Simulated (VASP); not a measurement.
# BAs (Pm-3m) in VASP: a series of runs

The runs below take BAs through single point, with PBE0, PBEsol-based global hybrid with 25 % exact exchange, HSE06, PBE-based screened hybrid with 25 % exact exchange.

All numbers are computed with VASP 6.6.1; they aren't measurements. Logs are shortened: lines on timing, memory, paths and dates and some standing lists are left out, and cuts for length are marked.

## Step 1: The cell of the first run

It takes space group Pm-3m (No. 221, cubic). The conventional cell has a = 2.875 Å, b = 2.875 Å, c = 2.875 Å, α = 90.00°, β = 90.00°, γ = 90.00°. Within 3.3 Å of B (site symmetry m-3m) lie 8 As at 2.49 Å and 6 B at 2.88 Å. Within 3.3 Å of As (site symmetry m-3m) lie 8 B at 2.49 Å and 6 As at 2.88 Å.

## Step 2: Single point, PBE0

Contents of POSCAR:

```
BAs
1.0
    2.8753763669      0.0000000000      0.0000000000
    0.0000000000      2.8753763669      0.0000000000
    0.0000000000      0.0000000000      2.8753763669
B As
1 1
Direct
    0.5000000000      0.5000000000      0.5000000000
    0.0000000000      0.0000000000      0.0000000000
```

Contents of INCAR.step1:

```
SYSTEM = BAs
ALGO = Normal
EDIFF = 1E-5
ENCUT = 520
GGA = PE
ISIF = 2
ISMEAR = -1
LASPH = .TRUE.
LCHARG = .FALSE.
LREAL = .FALSE.
LWAVE = .TRUE.
NBANDS = 11
NELM = 100
PREC = Accurate
SIGMA = 0.05
```

Contents of INCAR.step2:

```
SYSTEM = BAs
AEXX = 0.25
ALGO = Normal
EDIFF = 1E-7
ENCUT = 520
GGA = PE
ISIF = 2
ISMEAR = -1
ISTART = 1
LASPH = .TRUE.
LCHARG = .FALSE.
LHFCALC = .TRUE.
LREAL = .FALSE.
LWAVE = .FALSE.
NBANDS = 11
NELM = 100
PREC = Accurate
PRECFOCK = Normal
SIGMA = 0.05
```

Contents of KPOINTS:

```
k-points
0
G
  5 5 5
  0 0 0
```

Potentials or basis: VASP PAW PBE potentials, release 64 (B, As).

Started as:

```console
> cat potpaw_PBE.64/B/POTCAR potpaw_PBE.64/As/POTCAR > POTCAR
> cp INCAR.step1 INCAR
> mpirun -np 1 vasp_std > vasp.out
> cp INCAR.step2 INCAR
> mpirun -np 1 vasp_std > vasp.out
```

OUTCAR:

```text
SYSTEM = BAs
   AEXX = 0.25
   EDIFF = 1E-7
   ENCUT = 520
   GGA = PE
   ISIF = 2
   ISMEAR = -1
   ISTART = 1
   LASPH = .TRUE.
   LHFCALC = .TRUE.
   LREAL = .FALSE.
   NELM = 100
   PREC = Accurate
   PRECFOCK = Normal

 ion  position               nearest neighbor table
   1  0.500  0.500  0.500-   2 2.49   2 2.49   2 2.49   2 2.49   2 2.49   2 2.49   2 2.49   2 2.49

   2  0.000  0.000  0.000-   1 2.49   1 2.49   1 2.49   1 2.49   1 2.49   1 2.49   1 2.49   1 2.49

  LATTYP: Found a simple cubic cell.
 ALAT       =     2.8753763669

  Lattice vectors:

 A1 = (   2.8753763669,   0.0000000000,   0.0000000000)
 A2 = (   0.0000000000,   2.8753763669,   0.0000000000)
 A3 = (   0.0000000000,   0.0000000000,   2.8753763669)

Analysis of symmetry for initial positions (statically):
=====================================================================
 Subroutine PRICEL returns:
 Original cell was already a primitive cell.

 Routine SETGRP: Setting up the symmetry group for a
 simple cubic supercell.

 Subroutine GETGRP returns: Found 48 space group operations
 (whereof 48 operations were pure point group operations)
 out of a pool of 48 trial point group operations.

The static configuration has the point symmetry O_h .

Analysis of symmetry for dynamics (positions and initial velocities):
=====================================================================
 Subroutine PRICEL returns:
 Original cell was already a primitive cell.

 Routine SETGRP: Setting up the symmetry group for a
 simple cubic supercell.

 Subroutine GETGRP returns: Found 48 space group operations
 (whereof 48 operations were pure point group operations)
 out of a pool of 48 trial point group operations.

The dynamic configuration has the point symmetry O_h .

 Subroutine INISYM returns: Found 48 space group operations
 (whereof 48 operations are pure point group operations),
 and found     1 'primitive' translations

----------------------------------------------------------------------------------------

                                     Primitive cell

  volume of cell :      23.7730

  direct lattice vectors                    reciprocal lattice vectors
     2.875376367  0.000000000  0.000000000     0.347780559  0.000000000  0.000000000
     0.000000000  2.875376367  0.000000000     0.000000000  0.347780559  0.000000000
     0.000000000  0.000000000  2.875376367     0.000000000  0.000000000  0.347780559

  length of vectors
     2.875376367  2.875376367  2.875376367     0.347780559  0.347780559  0.347780559

  position of ions in fractional coordinates (direct lattice)
     0.500000000  0.500000000  0.500000000
     0.000000000  0.000000000  0.000000000

  ion indices of the primitive-cell ions
   primitive index   ion index
                 1           1
                 2           2

----------------------------------------------------------------------------------------

 KPOINTS: k-points

Automatic generation of k-mesh.
 Grid dimensions read from file:
 generate k-points for:    5    5    5

 Generating k-lattice:

  Cartesian coordinates                     Fractional coordinates (reciprocal lattice)
     0.069556112  0.000000000  0.000000000     0.200000000  0.000000000  0.000000000
     0.000000000  0.069556112  0.000000000     0.000000000  0.200000000  0.000000000
     0.000000000  0.000000000  0.069556112     0.000000000  0.000000000  0.200000000

  Length of vectors
     0.069556112  0.069556112  0.069556112

  Shift w.r.t. Gamma in fractional coordinates (k-lattice)
     0.000000000  0.000000000  0.000000000

 Subroutine IBZKPT returns following result:
 ===========================================

 Found     10 irreducible k-points:

 Following reciprocal coordinates:
            Coordinates               Weight
  0.000000  0.000000  0.000000      1.000000
  0.200000  0.000000  0.000000      6.000000
  0.400000  0.000000  0.000000      6.000000
  0.200000  0.200000  0.000000     12.000000
  0.400000  0.200000  0.000000     24.000000
  0.400000  0.400000  0.000000     12.000000
  0.200000  0.200000  0.200000      8.000000
  0.400000  0.200000  0.200000     24.000000
  0.400000  0.400000  0.200000     24.000000
  0.400000  0.400000  0.400000      8.000000
   k-points           NKPTS =     10   k-points in BZ     NKDIM =    125   number of bands    NBANDS=     11
   number of dos      NEDOS =    301   number of ions     NIONS =      2
   total plane-waves  NPLWV =  13824
   dimension x,y,z NGX =    24 NGY =   24 NGZ =   24
   dimension x,y,z NGXF=    48 NGYF=   48 NGZF=   48
   ions per type =               1   1
   NGX,Y,Z   is equivalent  to a cutoff of  13.88, 13.88, 13.88 a.u.
   NGXF,Y,Z  is equivalent  to a cutoff of  27.75, 27.75, 27.75 a.u.
 SYSTEM =  BAs
   PREC   = accura    normal or accurate (medium, high low for compatibility)
   ISTART =      1    job   : 0-new  1-cont  2-samecut
   ICHARG =      0    charge: 1-file 2-atom 10-const
[... 85 lines left out ...]
      1     -10.1925      2.00000
      2       1.4972      2.00000
      3       7.2147      2.00000
      4       7.2147      2.00000
      5      10.3247      0.00000
      6      14.9082      0.00000
      7      17.2787      0.00000
      8      17.5475      0.00000
      9      17.5475      0.00000
     10      19.4482      0.00000
     11      26.0429      0.00000

 k-point     3 :       0.4000    0.0000    0.0000
  band No.  band energies     occupation
      1      -8.1501      2.00000
      2      -3.4650      2.00000
      3      10.1635      0.00000
      4      10.1635      0.00000
      5      11.9585      0.00000
      6      13.7558      0.00000
      7      13.7558      0.00000
      8      14.7956      0.00000
      9      16.9549      0.00000
     10      21.1310      0.00000
     11      26.5832      0.00000

 k-point     4 :       0.2000    0.2000    0.0000
  band No.  band energies     occupation
      1      -9.4581      2.00000
      2       1.9456      2.00000
      3       2.6391      2.00000
      4       8.5943      0.00009
      5      12.1721      0.00000
      6      13.6516      0.00000
      7      16.8193      0.00000
      8      18.0591      0.00000
      9      18.4594      0.00000
     10      21.0605      0.00000
     11      24.8290      0.00000

 k-point     5 :       0.4000    0.2000    0.0000
  band No.  band energies     occupation
      1      -7.4025      2.00000
      2      -2.7300      2.00000
      3       4.5668      2.00000
      4       9.0284      0.00000
      5      10.8248      0.00000
      6      14.1127      0.00000
      7      14.1374      0.00000
      8      16.5404      0.00000
      9      20.8638      0.00000
     10      23.2150      0.00000
     11      24.8473      0.00000

 k-point     6 :       0.4000    0.4000    0.0000
  band No.  band energies     occupation
      1      -5.2996      2.00000
      2      -0.7494      2.00000
      3      -0.3934      2.00000
      4       3.5709      2.00000
      5      12.4388      0.00000
      6      14.3785      0.00000
      7      15.7154      0.00000
      8      16.9511      0.00000
      9      22.1144      0.00000
     10      22.4409      0.00000
     11      23.2724      0.00000

 k-point     7 :       0.2000    0.2000    0.2000
  band No.  band energies     occupation
      1      -8.7209      2.00000
      2       2.3533      2.00000
      3       3.4579      2.00000
      4       3.4579      2.00000
      5      12.6845      0.00000
      6      15.1102      0.00000
      7      15.1102      0.00000
      8      15.7182      0.00000
      9      21.3476      0.00000
     10      21.3476      0.00000
     11      25.9972      0.00000

 k-point     8 :       0.4000    0.2000    0.2000
  band No.  band energies     occupation
      1      -6.6555      2.00000
      2      -1.9974      2.00000
      3       4.8298      2.00000
      4       5.8692      2.00000
      5       9.0971      0.00000
      6      10.4060      0.00000
      7      15.7327      0.00000
      8      16.7995      0.00000
      9      23.1666      0.00000
     10      24.5325      0.00000
     11      24.7457      0.00000

 k-point     9 :       0.4000    0.4000    0.2000
  band No.  band energies     occupation
      1      -4.5574      2.00000
      2      -0.0683      2.00000
      3       0.4043      2.00000
      4       4.2231      2.00000
      5       7.5611      1.99995
      6      10.9760      0.00000
      7      12.7293      0.00000
      8      14.8436      0.00000
      9      24.3036      0.00000
     10      25.9911      0.00000
     11      26.1772      0.00000

 k-point    10 :       0.4000    0.4000    0.4000
  band No.  band energies     occupation
      1      -2.4941      2.00000
      2       1.6439      2.00000
      3       2.7819      2.00000
      4       2.7819      2.00000
      5       5.4242      2.00000
      6       6.9664      2.00000
      7       6.9664      2.00000
      8      10.6045      0.00000
      9      27.9805      0.00000
     10      28.9422      0.00000
     11      28.9422      0.00000

------------------------ aborting loop because EDIFF is reached ----------------------------------------

  FORCE on cell =-STRESS in cart. coord.  units (eV):
  Direction    XX          YY          ZZ          XY          YZ          ZX
  --------------------------------------------------------------------------------------
  -------------------------------------------------------------------------------------
  Total       -0.0751275     -0.0751275     -0.0751275     -0.0000000     -0.0000000     -0.0000000
  in kB       -5.0632038     -5.0632038     -5.0632038     -0.0000000     -0.0000000     -0.0000000
  external PRESSURE =      -5.0632038 kB  Pullay stress =       0.0000000 kB

 VOLUME and BASIS-vectors are now :
 -----------------------------------------------------------------------------
  energy-cutoff  :      520.00
  volume of cell :       23.77
      direct lattice vectors                 reciprocal lattice vectors
     2.875376367  0.000000000  0.000000000     0.347780559  0.000000000  0.000000000
     0.000000000  2.875376367  0.000000000     0.000000000  0.347780559  0.000000000
     0.000000000  0.000000000  2.875376367     0.000000000  0.000000000  0.347780559

 POSITION                                       TOTAL-FORCE (eV/Angst)
 -----------------------------------------------------------------------------------
      1.43769      1.43769      1.43769         0.000000      0.000000      0.000000
      0.00000      0.00000      0.00000         0.000000      0.000000      0.000000
 -----------------------------------------------------------------------------------
    total drift:                               -0.000000      0.000000     -0.000000

  FREE ENERGIE OF THE ION-ELECTRON SYSTEM (eV)
  ---------------------------------------------------
  free  energy   TOTEN  =       -10.5949161408 eV

  energy  without entropy=      -10.5949060079  energy(sigma->0) =      -10.59491107
```

Run time: 92 s. Hardware: 1 thread of Intel Xeon 6975P-C (Granite Rapids), shared host; peak memory 0.15 GiB.

Results:

```yaml
Free_energy: -10.5949 eV
Pressure: -0.5 GPa
Band_gap_on_the_k_mesh: zero (bands 4 and 5 overlap by 4.74 eV)
```

Caveat: the k points lie up to 0.44 Å⁻¹ apart, too coarse for converged energies and pressures of a metal; the PAW data sets were made with another functional, which shifts forces and pressure a little.

## Step 3: Single point, PBEsol-based global hybrid with 25 % exact exchange

This run uses another cell than the first one, of 11.69 Å³/atom.

Contents of POSCAR:

```
BAs
1.0
    2.8595680253      0.0000000000      0.0000000000
    0.0000000000      2.8595680253      0.0000000000
    0.0000000000      0.0000000000      2.8595680253
B As
1 1
Direct
    0.5000000000      0.5000000000      0.5000000000
    0.0000000000      0.0000000000      0.0000000000
```

Contents of INCAR.step1:

```
ALGO = Normal
EDIFF = 1E-5
ENCUT = 520
GGA = PE
ISIF = 2
ISMEAR = -1
LASPH = True
LREAL = False
LWAVE = True
NBANDS = 11
NELM = 100
PREC = Accurate
SIGMA = 0.05
```

Contents of INCAR.step2:

```
AEXX = 0.25
ALGO = Normal
EDIFF = 1E-6
ENCUT = 520
GGA = PS
ISIF = 2
ISMEAR = -1
ISTART = 1
LASPH = True
LCHARG = True
LELF = True
LHFCALC = True
LREAL = False
LVHAR = True
LWAVE = False
NBANDS = 11
NELM = 100
PREC = Accurate
PRECFOCK = Normal
SIGMA = 0.05
```

Contents of KPOINTS:

```
k-points
0
Gamma
  5 5 5
```

Potentials or basis: VASP PAW PBE potentials, release 64 (B, As).

Started as:

```console
> cat potpaw_PBE.64/B/POTCAR potpaw_PBE.64/As/POTCAR > POTCAR
> cp INCAR.step1 INCAR
> mpirun -np 1 vasp_std > vasp.out
> cp INCAR.step2 INCAR
> mpirun -np 1 vasp_std > vasp.out
```

Wall time 43 s (1 thread of Intel Xeon 6975P-C (Granite Rapids), shared host); peak memory 0.14 GiB.

The run converged. Its results:

| Property | Result |
| --- | --- |
| Free energy | -11.2300 eV |
| Pressure | -0.4 GPa |
| Band gap on the k mesh | zero (bands 4 and 5 overlap by 4.70 eV) |

Levels at points of the mesh, in eV from the Fermi level:
```tsv
k point	band 1	band 2	band 3	band 4	band 5	band 6	band 7	band 8
(0.00, 0.00, 0.00)	-19.21	-1.79	-1.79	-1.79	0.78	6.09	6.09	11.53
```

Caveat: the k points lie up to 0.44 Å⁻¹ apart, too coarse for converged energies and pressures of a metal; the PAW data sets were made with another functional, which shifts forces and pressure a little.

## Step 4: Single point, HSE06

This run uses another cell than the first one, of 11.93 Å³/atom.

Contents of POSCAR:

```
BAs
1.0
    2.8787041125      0.0000000000      0.0000000000
    0.0000000000      2.8787041125      0.0000000000
    0.0000000000      0.0000000000      2.8787041125
B As
1 1
Direct
    0.5000000000      0.5000000000      0.5000000000
    0.0000000000      0.0000000000      0.0000000000
```

Contents of INCAR.step1:

```
  PREC = Accurate
  ENCUT = 520
  EDIFF = 1E-5
  ISMEAR = -1
  SIGMA = 0.05
  LREAL = False
  LASPH = True
  NELM = 100
  ALGO = Normal
  ISIF = 2
  LWAVE = True
  LCHARG = False
  NBANDS = 11
  GGA = PE
```

Contents of INCAR.step2:

```
  PREC = Accurate
  ENCUT = 520
  EDIFF = 1E-6
  ISMEAR = -1
  SIGMA = 0.05
  LREAL = False
  LASPH = True
  NELM = 100
  ALGO = Normal
  ISIF = 2
  LWAVE = False
  LCHARG = False
  GGA = PE
  LHFCALC = True
  HFSCREEN = 0.2079
  PRECFOCK = Normal
  NBANDS = 11
  ISTART = 1
```

Contents of KPOINTS:

```
regular mesh
0
Gamma
  5 5 5
```

Started as:

```console
> cat potpaw_PBE.64/B/POTCAR potpaw_PBE.64/As/POTCAR > POTCAR
> cp INCAR.step1 INCAR
> mpirun -np 1 vasp_std > vasp.out
> cp INCAR.step2 INCAR
> mpirun -np 1 vasp_std > vasp.out
```

Run time: 83 s. Hardware: 1 thread of Intel Xeon 6975P-C (Granite Rapids), shared host; peak memory 0.24 GiB.

Results (log left out):

- Free energy: -9.6838 eV
- Pressure: -0.4 GPa
- Band gap on the k mesh: zero (bands 4 and 5 overlap by 4.06 eV)

Levels at points of the mesh, in eV from the Fermi level:
```
           k point  band 1  band 2  band 3  band 4  band 5  band 6  band 7  band 8  band 9
(0.00, 0.00, 0.00)  -18.55   -1.39   -1.39   -1.39    0.17    5.74    5.74   10.87   10.87
```

Caveat: the k points lie up to 0.44 Å⁻¹ apart, too coarse for converged energies and pressures of a metal; the PAW data sets were made with another functional, which shifts forces and pressure a little.

## Step 5: Single point, PBE-based screened hybrid with 25 % exact exchange

This run uses another cell than the first one, of 11.98 Å³/atom.

Contents of POSCAR:

```
BAs
1.0
    2.8832550440      0.0000000000      0.0000000000
    0.0000000000      2.8832550440      0.0000000000
    0.0000000000      0.0000000000      2.8832550440
B As
1 1
Direct
    0.5000000000      0.5000000000      0.5000000000
    0.0000000000      0.0000000000      0.0000000000
```

Contents of INCAR.step1:

```
SYSTEM = BAs
PREC = Accurate ; ENCUT = 520
EDIFF = 1E-5 ; ISMEAR = -1
SIGMA = 0.05 ; LREAL = .False.
LASPH = .True. ; NELM = 80
ALGO = Normal ; ISIF = 2
LWAVE = .True. ; GGA = PE
NBANDS = 11
```

Contents of INCAR.step2:

```
SYSTEM = BAs
PREC = Accurate ; ENCUT = 520
EDIFF = 1E-7 ; ISMEAR = -1
SIGMA = 0.05 ; LREAL = .False.
LASPH = .True. ; NELM = 80
ALGO = Normal ; ISIF = 2
LWAVE = .False. ; LCHARG = .True.
GGA = PE ; LHFCALC = .True.
AEXX = 0.25 ; HFSCREEN = 0.3
PRECFOCK = Normal ; LELF = .True.
LVHAR = .True. ; ISTART = 1
NBANDS = 11
```

Contents of KPOINTS:

```
Automatic mesh
0
Gamma
  5 5 5
  0 0 0
```

Started as:

```console
> cat potpaw_PBE.64/B/POTCAR potpaw_PBE.64/As/POTCAR > POTCAR
> cp INCAR.step1 INCAR
> mpirun -np 1 vasp_std > vasp.out
> cp INCAR.step2 INCAR
> mpirun -np 1 vasp_std > vasp.out
```

Wall time 1.9 min (1 thread of Intel Xeon 6975P-C (Granite Rapids), shared host); peak memory 0.24 GiB.

Results (log left out):

```
Free energy            : -9.3981 eV
Pressure               : -0.3 GPa
Band gap on the k mesh : zero (bands 4 and 5 overlap by 3.93 eV)
```

Levels at points of the mesh, in eV from the Fermi level:
```csv
k point,band 1,band 2,band 3,band 4,band 5,band 6,band 7,band 8
"(0.00, 0.00, 0.00)",-18.28,-1.30,-1.30,-1.30,0.05,5.65,5.65,10.65
```

Caveat: the k points lie up to 0.44 Å⁻¹ apart, too coarse for converged energies and pressures of a metal; the PAW data sets were made with another functional, which shifts forces and pressure a little.

## Step 6: The runs side by side

```csv
level,cell,screening parameter,gap on the mesh (eV),pressure (GPa)
PBE0,"a = 2.875 Å, 2 atoms",-,none,-0.5
PBEsol-based global hybrid with 25 % exact exchange,"a = 2.860 Å, 2 atoms",-,none,-0.4
HSE06,"a = 2.879 Å, 2 atoms",0.2079 1/Å,none,-0.4
PBE-based screened hybrid with 25 % exact exchange,"a = 2.883 Å, 2 atoms",0.3 1/Å,none,-0.3
```

Alike in all rows: task single point; potentials or basis VASP PAW PBE potentials, release 64 (B, As); no spin polarisation; k mesh 5 × 5 × 5; cutoff (eV) 520; smearing fermi-dirac 0.05 eV.

Caveats: all runs use coarse meshes; the PAW data sets were made with another functional, which shifts forces and pressure a little.

Absolute energies hang on the potentials; compare differences alone.
